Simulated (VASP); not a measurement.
A run of VASP 6.6.1:

The input INCAR:

```
PREC = Accurate
ENCUT = 520
EDIFF = 1E-7
ISMEAR = 0
SIGMA = 0.1
LREAL = False
LASPH = True
NELM = 80
ALGO = Fast
ISIF = 2
LWAVE = False
LCHARG = True
GGA = PS
LELF = True
LVHAR = True
NBANDS = 26
```

The input KPOINTS:

```
Automatic mesh
0
Gamma
  12 12 4
```

Contents of POSCAR:

```
Rb
1.0
    2.9648815634      0.0000000000      0.0000000000
   -1.4824407817      2.5676627532      0.0000000000
    0.0000000000      0.0000000000      9.6736382624
Rb
4
Direct
    0.0000000000      0.0000000000      0.0000000000
    0.3333333333      0.6666666667      0.7500000000
    0.0000000000      0.0000000000      0.5000000000
    0.6666666667      0.3333333333      0.2500000000
```

Potentials or basis: VASP PAW PBE potentials, release 64 (Rb_sv).

Launch:

```bash
$ cat potpaw_PBE.64/Rb_sv/POTCAR > POTCAR
$ mpirun -np 1 vasp_std > vasp.out
```

Hardware: 1 thread of AMD EPYC 7R43 64-Core Processor (Zen 3), on a shared host.

**Question.** Estimate the wall time of this run.

**Answer.** Run time: 4.1 min on 1 thread of AMD EPYC 7R43 64-Core Processor (Zen 3), with other jobs on the host, peak memory 0.19 GiB. Counts: scf iterations 20, k points 57.
